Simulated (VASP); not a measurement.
# TaN (Fm-3m) in VASP: notebook

Runs on TaN. Level: r2SCAN. Tasks: single point.

Everything below comes from runs of VASP 6.6.1. Logs are shortened: lines on timing, memory, paths and dates and some standing lists are left out, and cuts for length are marked.

**1. The cell of the first run**

Symmetry: Fm-3m, No. 225, cubic system. The conventional cell has a = 4.401 Å, b = 4.401 Å, c = 4.401 Å, α = 90.00°, β = 90.00°, γ = 90.00°. Ta (site symmetry m-3m) has 6 N at 2.20 Å within 2.9 Å. N (site symmetry m-3m) has 6 Ta at 2.20 Å within 2.9 Å.

**2. Single point, r2SCAN**

The input, POSCAR:

```
TaN
1.0
    0.0000000000      2.2003940968      2.2003940968
    2.2003940968      0.0000000000      2.2003940968
    2.2003940968      2.2003940968      0.0000000000
Ta N
1 1
Direct
    0.5000000000      0.5000000000      0.5000000000
    0.0000000000      0.0000000000      0.0000000000
```

The input, INCAR.step1:

```
SYSTEM = TaN
PREC     = Accurate       ! precision mode
ENCUT    = 770            ! plane-wave cutoff, eV
ISMEAR   = 0              ! smearing method
SIGMA    = 0.1            ! smearing width, eV
LREAL    = .FALSE.        ! projectors in reciprocal space
LASPH    = .TRUE.         ! aspherical terms in the spheres
NELM     = 120            ! most SCF steps
NBANDS   = 16             ! bands
GGA      = PE             ! functional
ALGO     = Normal         ! electronic algorithm
EDIFF    = 1E-5           ! SCF threshold, eV
LWAVE    = .TRUE.         ! write WAVECAR
LCHARG   = .FALSE.        ! write CHGCAR
GGA_COMPAT= .FALSE.
```

The input, INCAR.step2:

```
SYSTEM = TaN
PREC     = Accurate       ! precision mode
ENCUT    = 770            ! plane-wave cutoff, eV
EDIFF    = 1E-6           ! SCF threshold, eV
ISMEAR   = 0              ! smearing method
SIGMA    = 0.1            ! smearing width, eV
LREAL    = .FALSE.        ! projectors in reciprocal space
LASPH    = .TRUE.         ! aspherical terms in the spheres
NELM     = 120            ! most SCF steps
ALGO     = Normal         ! electronic algorithm
ISIF     = 2              ! what is computed and relaxed
LWAVE    = .FALSE.        ! write WAVECAR
LCHARG   = .FALSE.        ! write CHGCAR
METAGGA  = R2SCAN         ! meta-GGA
LMIXTAU  = .TRUE.       
NBANDS   = 16             ! bands
ISTART   = 1            
GGA_COMPAT= .FALSE.
```

The input, KPOINTS:

```
Automatic mesh
0
G
  16 16 16
  0 0 0
```

Potentials or basis: VASP PAW PBE potentials, release 64 (Ta_sv_GW, N).

Run with:

```
$ cat potpaw_PBE.64/Ta_sv_GW/POTCAR potpaw_PBE.64/N/POTCAR > POTCAR
$ cp INCAR.step1 INCAR
$ mpirun -np 1 vasp_std > vasp.out
$ cp INCAR.step2 INCAR
$ mpirun -np 1 vasp_std > vasp.out
```

OUTCAR:

```text
SYSTEM = TaN
   PREC = Accurate
   ENCUT = 770
   EDIFF = 1E-6
   ISMEAR = 0
   LREAL = .FALSE.
   LASPH = .TRUE.
   NELM = 120
   ISIF = 2
   METAGGA = R2SCAN
   ISTART = 1

 ion  position               nearest neighbor table
   1  0.500  0.500  0.500-   2 2.20   2 2.20   2 2.20   2 2.20   2 2.20   2 2.20
   2  0.000  0.000  0.000-   1 2.20   1 2.20   1 2.20   1 2.20   1 2.20   1 2.20

  LATTYP: Found a face centered cubic cell.
 ALAT       =     4.4007881936

  Lattice vectors:

 A1 = (   0.0000000000,   2.2003940968,   2.2003940968)
 A2 = (   2.2003940968,   0.0000000000,   2.2003940968)
 A3 = (   2.2003940968,   2.2003940968,   0.0000000000)

Analysis of symmetry for initial positions (statically):
=====================================================================
 Subroutine PRICEL returns:
 Original cell was already a primitive cell.

 Routine SETGRP: Setting up the symmetry group for a
 face centered cubic supercell.

 Subroutine GETGRP returns: Found 48 space group operations
 (whereof 48 operations were pure point group operations)
 out of a pool of 48 trial point group operations.

The static configuration has the point symmetry O_h .

Analysis of symmetry for dynamics (positions and initial velocities):
=====================================================================
 Subroutine PRICEL returns:
 Original cell was already a primitive cell.

 Routine SETGRP: Setting up the symmetry group for a
 face centered cubic supercell.

 Subroutine GETGRP returns: Found 48 space group operations
 (whereof 48 operations were pure point group operations)
 out of a pool of 48 trial point group operations.

The dynamic configuration has the point symmetry O_h .

 Subroutine INISYM returns: Found 48 space group operations
 (whereof 48 operations are pure point group operations),
 and found     1 'primitive' translations

----------------------------------------------------------------------------------------

                                     Primitive cell

  volume of cell :      21.3074

  direct lattice vectors                    reciprocal lattice vectors
     0.000000000  2.200394097  2.200394097    -0.227232022  0.227232022  0.227232022
     2.200394097  0.000000000  2.200394097     0.227232022 -0.227232022  0.227232022
     2.200394097  2.200394097  0.000000000     0.227232022  0.227232022 -0.227232022

[... 75 lines left out ...]
   ISTART =      1    job   : 0-new  1-cont  2-samecut
   ICHARG =      0    charge: 1-file 2-atom 10-const
   ISPIN  =      1    spin polarized calculation?
   LNONCOLLINEAR =      F non collinear calculations
   LSORBIT =      F    spin-orbit coupling
   LASPH  =      T    aspherical Exc in radial PAW
   ENCUT  =  770.0 eV  56.59 Ry    7.52 a.u.   7.04  7.04  7.04*2*pi/ulx,y,z
   NELM   =    120;   NELMIN=  2; NELMDL=  0     # of ELM steps
   EDIFF  = 0.1E-05   stopping-criterion for ELM
   LREAL  =      F    real-space projection
   EDIFFG = 0.1E-04   stopping-criterion for IOM
   NSW    =      0    number of steps for IOM
   IBRION =     -1    ionic relax: 0-MD 1-quasi-New 2-CG
   NFREE  =      0    steps in history (QN), initial steepest desc. (CG)
   ISIF   =      2    stress and relaxation
   ISYM   =      2    0-nonsym 1-usesym 2-fastsym
   POTIM  = 0.5000    time-step for ionic-motion
   TEBEG  =    0.0;   TEEND  =   0.0 temperature during run
   PSTRESS=    0.0 pullay stress
   NELECT =      18.0000    total number of electrons
   NUPDOWN=      -1.0000    fix difference up-down
   EMIN   =  10.00;   EMAX   =-10.00  energy-range for DOS
   EFERMI =   0.00;   METHOD = LEGACY
   ISMEAR =     0;   SIGMA  =   0.10  broadening in eV -4-tet -1-fermi 0-gaus
   EFERMI_NEDOS =   21; number of points for ismear=-14 and -15
   IALGO  =     38    algorithm
   IMIX   =      4    mixing-type and parameters
     AMIX     =   0.40;   BMIX     =  1.00
     AMIX_MAG =   1.60;   BMIX_MAG =  1.00
  volume/ion in A,a.u.               =      10.65        71.89
  Fermi-wavevector in a.u.,A,eV,Ry     =   1.547587  2.924516 32.586319  2.395027
  Thomas-Fermi vector in A             =   2.652659
   LORBIT       =      0    0 simple, 1 ext, 2 COOP (PROOUT), +10 PAW based schemes
   METAGGA = R2SCAN    functional components
   LHFCALC =     F    Hartree Fock is set to
   AEXX    =    0.0000 exact exchange contribution
   IVDW    =     0    specifies the selected vdW correction
   LEPSILON=     F    determine dielectric tensor
   LRPA    =     F    only Hartree local field effects (RPA)
 non-spin polarized calculation
 Gauss-broadening in eV      SIGMA  =   0.10
  energy-cutoff  :      770.00
  volume of cell :       21.31
 maximum number of plane-waves:      1056
   NGX = 15   NGY = 15   NGZ = 15

 number of electron      18.0000000 magnetization

 Free energy of the ion-electron system (eV)
  ---------------------------------------------------
  ext. energy  EPLUGINS =         0.00000000
  ---------------------------------------------------
  free energy    TOTEN  =       -62.20380520 eV

  energy without entropy =      -62.19829140  energy(sigma->0) =      -62.20104830

 E-fermi :  13.8331     XC(G=0): -14.7486

 val. band max:       13.8317224112   @ k =  -0.3125   0.3125   0.1250
 cond. band min:      13.8461481655   @ k =  -0.3125   0.3125   0.0625
 fundamental gap:      0.0144257543
 Fermi energy:        13.8330834160

 k-point     1 :       0.0000    0.0000    0.0000
  band No.  band energies     occupation
      1     -57.8250      2.00000
      2     -23.3037      2.00000
      3     -23.3037      2.00000
      4     -23.3037      2.00000
      5      -6.1410      2.00000
      6       9.6912      2.00000
[... 433 lines left out ...]
      3     -23.3260      2.00000
      4     -23.3057      2.00000
      5      -5.8935      2.00000
      6       8.4840      2.00000
[... 8 lines left out ...]
     15      24.2885      0.00000
     16      35.5303      0.00000

 [... further k-points ...]
[... 5 lines left out ...]
  --------------------------------------------------------------------------------------
  -------------------------------------------------------------------------------------
  Total       -0.1301039     -0.1301039     -0.1301039     -0.0000000     -0.0000000     -0.0000000
  in kB       -9.7829433     -9.7829433     -9.7829433     -0.0000000     -0.0000000     -0.0000000
  external PRESSURE =      -9.7829433 kB  Pullay stress =       0.0000000 kB

 VOLUME and BASIS-vectors are now :
 -----------------------------------------------------------------------------
  energy-cutoff  :      770.00
  volume of cell :       21.31
      direct lattice vectors                 reciprocal lattice vectors
     0.000000000  2.200394097  2.200394097    -0.227232022  0.227232022  0.227232022
     2.200394097  0.000000000  2.200394097     0.227232022 -0.227232022  0.227232022
     2.200394097  2.200394097  0.000000000     0.227232022  0.227232022 -0.227232022

 POSITION                                       TOTAL-FORCE (eV/Angst)
 -----------------------------------------------------------------------------------
      2.20039      2.20039      2.20039         0.000000      0.000000     -0.000000
      0.00000      0.00000      0.00000        -0.000000     -0.000000      0.000000
 -----------------------------------------------------------------------------------
    total drift:                                0.000000      0.000000      0.000000

  FREE ENERGIE OF THE ION-ELECTRON SYSTEM (eV)
  ---------------------------------------------------
  free  energy   TOTEN  =       -62.2038051989 eV

  energy  without entropy=      -62.1982913976  energy(sigma->0) =      -62.20104830
```

OUTCAR.step1:

```text
SYSTEM = TaN
   PREC = Accurate
   ENCUT = 770
   ISMEAR = 0
   LREAL = .FALSE.
   LASPH = .TRUE.
[... 677 lines left out ...]
      2.20039      2.20039      2.20039         0.000000      0.000000     -0.000000
      0.00000      0.00000      0.00000        -0.000000     -0.000000      0.000000
 -----------------------------------------------------------------------------------
    total drift:                                0.000000      0.000000      0.000000

  FREE ENERGIE OF THE ION-ELECTRON SYSTEM (eV)
  ---------------------------------------------------
  free  energy   TOTEN  =       -24.3577745553 eV

  energy  without entropy=      -24.3520480167  energy(sigma->0) =      -24.35491129
```

OSZICAR.step1:

```text
N       E                     dE             d eps       ncg     rms          rms(c)
DAV:   1     0.143965302994E+03    0.14397E+03   -0.14067E+04  4640   0.157E+03
DAV:   2    -0.220269499931E+02   -0.16599E+03   -0.15879E+03  6824   0.397E+02
DAV:   3    -0.284556138484E+02   -0.64287E+01   -0.64095E+01  5608   0.691E+01
DAV:   4    -0.285968121282E+02   -0.14120E+00   -0.14119E+00  6616   0.757E+00
DAV:   5    -0.286002907961E+02   -0.34787E-02   -0.34787E-02  5760   0.851E-01    0.440E+01
DAV:   6    -0.245030557131E+02    0.40972E+01   -0.90101E+00  5792   0.283E+01    0.477E+01
DAV:   7    -0.244096606973E+02    0.93395E-01   -0.48893E-01  4768   0.602E+00    0.251E+01
DAV:   8    -0.243592736254E+02    0.50387E-01   -0.15257E-01  5848   0.341E+00    0.232E+00
DAV:   9    -0.243578064026E+02    0.14672E-02   -0.61317E-03  5624   0.736E-01    0.821E-01
DAV:  10    -0.243577677959E+02    0.38607E-04   -0.14677E-03  4920   0.368E-01    0.149E-01
DAV:  11    -0.243577843439E+02   -0.16548E-04   -0.91031E-05  5528   0.111E-01    0.208E-01
DAV:  12    -0.243577745553E+02    0.97886E-05   -0.18340E-05  4288   0.454E-02
   1 F= -.24357775E+02 E0= -.24354911E+02  d E =-.572654E-02
```

Wall time 3.1 min (1 thread of Intel Xeon Platinum 8488C (Sapphire Rapids), shared host); peak memory 0.25 GiB.

What came out:

| Item | Value |
| --- | --- |
| Free energy | -62.2038 eV |
| Pressure | -1.0 GPa |
| Band gap on the k mesh | zero (bands 9 and 10 overlap by 4.08 eV) |

Levels at points of the mesh, in eV from the Fermi level:
| k point | band 5 | band 6 | band 7 | band 8 | band 9 | band 10 | band 11 | band 12 | band 13 | band 14 |
| --- | --- | --- | --- | --- | --- | --- | --- | --- | --- | --- |
| (0.00, 0.00, 0.00) | -19.97 | -4.14 | -4.14 | -4.14 | -2.14 | -2.14 | -2.14 | 0.18 | 0.18 | 1.75 |
| (0.50, 0.00, 0.00) | -16.99 | -10.80 | -7.95 | -7.95 | 1.93 | 1.93 | 2.07 | 4.03 | 7.83 | 7.83 |
| (0.50, 0.50, 0.00) | -18.75 | -7.08 | -5.58 | -4.99 | -4.99 | 2.25 | 3.55 | 3.55 | 4.72 | 7.39 |

Caveat: the PAW data sets were made with another functional, which shifts forces and pressure a little; spin-orbit coupling is left out, which moves the levels of the heavy elements.

**3. Single point, r2SCAN**

This run uses another cell than the first one, of 10.62 Å³/atom.

The input, POSCAR:

```
TaN
1.0
    3.1088180371      0.0000000000      0.0000000000
    0.0000000000      3.1088180371      0.0000000000
    1.5544090186      1.5544090186      2.1982663155
Ta N
1 1
Direct
    0.5000000000      0.5000000000      0.0000000000
    0.0000000000      0.0000000000      0.0000000000
```

The input, INCAR.step1:

```
PREC = Accurate ; ENCUT = 520
ISMEAR = 0 ; SIGMA = 0.1
LREAL = F ; LASPH = T
NELM = 80 ; ISYM = 0
NBANDS = 15 ; GGA = PE
ALGO = Normal ; EDIFF = 1E-4
LWAVE = T ; LCHARG = F
```

The input, INCAR.step2:

```
PREC = Accurate ; ENCUT = 520
EDIFF = 1E-6 ; ISMEAR = 0
SIGMA = 0.1 ; LREAL = F
LASPH = T ; NELM = 80
ALGO = Normal ; ISIF = 2
LWAVE = F ; LCHARG = F
METAGGA = R2SCAN ; LMIXTAU = T
ISYM = 0 ; NBANDS = 15
ISTART = 1
```

The input, KPOINTS:

```
regular mesh
0
Gamma
  11 11 16
```

Potentials or basis: VASP PAW PBE potentials, release 64 (Ta_pv, N).

Run with:

```
$ cat potpaw_PBE.64/Ta_pv/POTCAR potpaw_PBE.64/N/POTCAR > POTCAR
$ cp INCAR.step1 INCAR
$ mpirun -np 1 vasp_std > vasp.out
$ cp INCAR.step2 INCAR
$ mpirun -np 1 vasp_std > vasp.out
```

It took 15 min on 1 thread of Intel Xeon 8259CL, shared host; peak memory 0.41 GiB.

The run converged. Its results:

```yaml
Free_energy: -59.6259 eV
Pressure: 1.9 GPa
Band_gap_on_the_k_mesh: zero (bands 8 and 9 overlap by 3.92 eV)
```

Levels at points of the mesh, in eV from the Fermi level:
| k point | band 5 | band 6 | band 7 | band 8 | band 9 | band 10 | band 11 | band 12 |
| --- | --- | --- | --- | --- | --- | --- | --- | --- |
| (0.00, 0.00, 0.00) | -4.15 | -4.15 | -4.15 | -2.17 | -2.17 | -2.17 | 0.13 | 0.13 |
| (0.00, 0.00, 0.50) | -7.09 | -5.63 | -5.01 | -5.01 | 2.21 | 3.55 | 3.55 | 4.72 |

Caveat: the PAW data sets were made with another functional, which shifts forces and pressure a little; spin-orbit coupling is left out, which moves the levels of the heavy elements.

**4. Single point, r2SCAN**

This run uses another cell than the first one, of 10.62 Å³/atom.

The input, POSCAR:

```
TaN
1.0
    0.0000000000      2.1982663156      2.1982663156
    2.1982663156      0.0000000000      2.1982663156
    2.1982663156      2.1982663156      0.0000000000
Ta N
1 1
Direct
    0.5000000000      0.5000000000      0.5000000000
    0.0000000000      0.0000000000      0.0000000000
```

The input, INCAR.step1:

```
SYSTEM = TaN
PREC = Accurate ; ENCUT = 520
ISMEAR = 0 ; SIGMA = 0.15
LREAL = .FALSE. ; LASPH = .TRUE.
NELM = 100 ; NBANDS = 15
GGA = PE ; ALGO = Normal
EDIFF = 1E-4 ; LWAVE = .TRUE.
LCHARG = .FALSE.
```

The input, INCAR.step2:

```
SYSTEM = TaN
PREC = Accurate ; ENCUT = 520
EDIFF = 1E-6 ; ISMEAR = 0
SIGMA = 0.15 ; LREAL = .FALSE.
LASPH = .TRUE. ; NELM = 100
ALGO = Normal ; ISIF = 2
LWAVE = .FALSE. ; LCHARG = .FALSE.
METAGGA = R2SCAN ; LMIXTAU = .TRUE.
NBANDS = 15 ; ISTART = 1
```

The input, KPOINTS:

```
regular mesh
0
G
  24 24 24
  0 0 0
```

Run with:

```
$ cat potpaw_PBE.64/Ta_pv/POTCAR potpaw_PBE.64/N/POTCAR > POTCAR
$ cp INCAR.step1 INCAR
$ mpirun -np 1 vasp_std > vasp.out
$ cp INCAR.step2 INCAR
$ mpirun -np 1 vasp_std > vasp.out
```

It took 3.2 min on 1 thread of AMD EPYC 9R45 (Zen 5), shared host; peak memory 0.22 GiB.

It converged, with:

```yaml
Free_energy: -59.6296 eV
Pressure: 1.9 GPa
Band_gap_on_the_k_mesh: zero (bands 8 and 9 overlap by 4.10 eV)
```

Levels at points of the mesh, in eV from the Fermi level:
```
           k point  band 6  band 7  band 8  band 9  band 10  band 11
(0.00, 0.00, 0.00)   -4.15   -4.15   -2.17   -2.17    -2.17     0.13
(0.50, 0.00, 0.00)   -8.01   -8.01    1.92    1.92     2.07     4.09
(0.50, 0.50, 0.00)   -5.63   -5.01   -5.01    2.21     3.55     3.55
```

Caveat: the PAW data sets were made with another functional, which shifts forces and pressure a little; spin-orbit coupling is left out, which moves the levels of the heavy elements.

**5. Single point, r2SCAN**

This run uses another cell than the first one, of 10.62 Å³/atom.

POSCAR is that of step 4.

The input, INCAR.step1:

```
PREC = Accurate
ENCUT = 520
ISMEAR = 0
SIGMA = 0.15
LREAL = False
LASPH = True
NELM = 80
NBANDS = 15
GGA = PE
ALGO = Normal
EDIFF = 1E-4
LWAVE = True
LCHARG = False
```

The input, INCAR.step2:

```
PREC = Accurate
ENCUT = 520
EDIFF = 1E-6
ISMEAR = 0
SIGMA = 0.15
LREAL = False
LASPH = True
NELM = 80
ALGO = Normal
ISIF = 2
LWAVE = False
LCHARG = False
METAGGA = R2SCAN
LMIXTAU = True
NBANDS = 15
ISTART = 1
```

The input, KPOINTS:

```
regular mesh
0
Gamma
  26 26 26
```

Run with:

```
$ cat potpaw_PBE.64/Ta_pv/POTCAR potpaw_PBE.64/N/POTCAR > POTCAR
$ cp INCAR.step1 INCAR
$ mpirun -np 1 vasp_std > vasp.out
$ cp INCAR.step2 INCAR
$ mpirun -np 1 vasp_std > vasp.out
```

Run time: 3.8 min. Hardware: 1 thread of AMD EPYC 9R45 (Zen 5), shared host; peak memory 0.25 GiB.

The run converged. Its results:

```yaml
Free_energy: -59.6310 eV
Pressure: 1.9 GPa
Band_gap_on_the_k_mesh: zero (bands 8 and 9 overlap by 4.10 eV)
```

Levels at points of the mesh, in eV from the Fermi level:
| k point | band 6 | band 7 | band 8 | band 9 | band 10 | band 11 |
| --- | --- | --- | --- | --- | --- | --- |
| (0.00, 0.00, 0.00) | -4.15 | -4.15 | -2.17 | -2.17 | -2.17 | 0.13 |
| (0.50, 0.00, 0.00) | -8.01 | -8.01 | 1.92 | 1.92 | 2.07 | 4.08 |
| (0.50, 0.50, 0.00) | -5.63 | -5.01 | -5.01 | 2.21 | 3.55 | 3.55 |

Caveat: the PAW data sets were made with another functional, which shifts forces and pressure a little; spin-orbit coupling is left out, which moves the levels of the heavy elements.

**6. Overview**

```tsv
potentials or basis	cell	k mesh	cutoff (eV)	smearing	gap on the mesh (eV)	pressure (GPa)
VASP PAW PBE potentials, release 64 (Ta_sv_GW, N)	a = 3.112 Å, angles 60.0°, 2 atoms, atomic positions A	16 × 16 × 16	770	gaussian 0.1 eV	none	-1.0
VASP PAW PBE potentials, release 64 (Ta_pv, N)	a = 3.109 Å, angles 60.0, 60.0, 90.0°, 2 atoms, atomic positions B	11 × 11 × 16	520	gaussian 0.1 eV	none	1.9
VASP PAW PBE potentials, release 64 (Ta_pv, N)	a = 3.109 Å, angles 60.0°, 2 atoms, atomic positions A	24 × 24 × 24	520	gaussian 0.15 eV	none	1.9
VASP PAW PBE potentials, release 64 (Ta_pv, N)	a = 3.109 Å, angles 60.0°, 2 atoms, atomic positions A	26 × 26 × 26	520	gaussian 0.15 eV	none	1.9
```

Alike in all rows: task single point; level r2SCAN; no spin polarisation.

Caveats: the PAW data sets were made with another functional, which shifts forces and pressure a little; spin-orbit coupling is left out, which moves the levels of the heavy elements.

Absolute energies hang on the potentials; compare differences alone.
